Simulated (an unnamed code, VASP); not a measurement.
One calculation of SiC16, two programs

File INCAR:

```
SYSTEM = SiC16
  ALGO = Normal
  DIPOL = 0.5 0.5 0.310
  EDIFF = 1E-6
  ENCUT = 520
  GGA = PE
  IDIPOL = 3
  ISIF = 2
  ISMEAR = 0
  ISPIN = 2
  IVDW = 12
  KPAR = 4
  LASPH = .True.
  LCHARG = .False.
  LDIPOL = .True.
  LORBIT = 11
  LREAL = Auto
  LWAVE = .False.
  MAGMOM = 0 0 0 0 0 0 0 0 0 0 0 0 0 0 0 0 2
  NBANDS = 52
  NELM = 150
  PREC = Accurate
  SIGMA = 0.05
```

KPOINTS

```
k-points
0
Gamma
  6 6 1
  0 0 0
```

File POSCAR:

```
SiC16
1.0
    4.9298676323      0.0000000000      0.0000000000
    0.0000000000      4.4224271195      0.0000000000
    0.0000000000      0.0000000000     22.6937497910
C Si
16 1
Direct
    0.2500000000      0.4155274488      0.1762599851
    0.7500000000      0.4155274488      0.1762599851
    0.0000000000      0.5195584910      0.2001803947
    0.5000000000      0.5195584910      0.2001803947
    0.0000000000      0.7272227621      0.2480852155
    0.5000000000      0.7272227621      0.2480852155
    0.2500000000      0.8312538043      0.2720056251
    0.7500000000      0.8312538043      0.2720056251
    0.2500000000      0.0442051686      0.3198734326
    0.7500000000      0.0442051686      0.3198734326
    0.0000000000      0.1500808487      0.3425973485
    0.5000000000      0.1500808487      0.3425973485
    0.0000000000      0.3779776253      0.3900566375
    0.5000000000      0.3779776253      0.3900566375
    0.2500000000      0.4764186278      0.4095290499
    0.7500000000      0.4764186278      0.4095290499
    0.3750000000      0.9764186278      0.5461305384
```

Input for the unnamed code:

```yaml
crystal:
  lattice:
    - [4.9298676323, 0.0, 0.0]
    - [0.0, 4.4224271195, 0.0]
    - [0.0, 0.0, 22.693749791]
  atoms:
    - { symbol: C, position: [0.25, 0.4155274488, 0.1762599851] }
    - { symbol: C, position: [0.75, 0.4155274488, 0.1762599851] }
    - { symbol: C, position: [0.0, 0.519558491, 0.2001803947] }
    - { symbol: C, position: [0.5, 0.519558491, 0.2001803947] }
    - { symbol: C, position: [0.0, 0.7272227621, 0.2480852155] }
    - { symbol: C, position: [0.5, 0.7272227621, 0.2480852155] }
    - { symbol: C, position: [0.25, 0.8312538043, 0.2720056251] }
    - { symbol: C, position: [0.75, 0.8312538043, 0.2720056251] }
    - { symbol: C, position: [0.25, 0.0442051686, 0.3198734326] }
    - { symbol: C, position: [0.75, 0.0442051686, 0.3198734326] }
    - { symbol: C, position: [0.0, 0.1500808487, 0.3425973485] }
    - { symbol: C, position: [0.5, 0.1500808487, 0.3425973485] }
    - { symbol: C, position: [0.0, 0.3779776253, 0.3900566375] }
    - { symbol: C, position: [0.5, 0.3779776253, 0.3900566375] }
    - { symbol: C, position: [0.25, 0.4764186278, 0.4095290499] }
    - { symbol: C, position: [0.75, 0.4764186278, 0.4095290499] }
    - { symbol: Si, position: [0.375, 0.9764186278, 0.5461305384], spin: 2.0 }
basis:
  ecutwfc: 420
kpoints:
  mp_grid: { grid: [6, 6, 1] }
hamiltonian:
  xc: pbe
  pseudopotentials: { kind: paw, paw: { folder: soft_1 } }
  dispersion: d3bj
scf:
  occupations: { method: gaussian, width: 0.05 }
output:
  forces: true
  eigenvalues: true
  populations: true
magnetization:
  spin_polarized: true
efield:
  axis: 3
  dipole_correction: true
  ramp_width: 0.04
```

Alike in both runs: task single point; functional PBE; dispersion D3(BJ); k mesh 6 × 6 × 1; occupations gaussian, width 0.05 eV; collinear spin.

|  | VASP | unnamed code |
| --- | --- | --- |
| version | VASP 6.6.1 | unnamed code |
| potentials or method | VASP PAW PBE potentials, release 64 (C, Si) | scalar-relativistic, plane waves, PAW |
| plane-wave cutoff (eV) | 520 | 420 |
| valence electrons in the cell | 68 | 68 |

```tsv
	VASP	unnamed code	unnamed code less VASP
gap on the k mesh at the Fermi level (eV)	none	none	-
rms of the force components (eV/Å)	0.871	0.909	+0.0378
net moment per atom (μB)	0.03	0.16	+0.135
size of the moment on the site where the two differ most (μB)	0.29	1.31	+1.025
```

The net moments are unlike, so the other rows may belong to different states. Site moments also hang on the region over which each program counts them. Atom by atom the forces differ by 0.215 eV/Å (rms over components). A gap of «none» marks a metal or a gap that the smearing closes.

Cost of the runs:

- unnamed code: 136 s of wall time on 2 threads of an Intel Xeon Platinum 8259CL (Skylake/Cascade Lake), started by `dft run input.yaml --threads 2 --pin off --max-ram 6144MiB --backend cpu --events-out ev --progress --plain --runs-dir out`.

Each time is that of a single run on a host shared with other jobs, which can slow it. A run may also have computed things that aren't shown. The unnamed code was a development build.
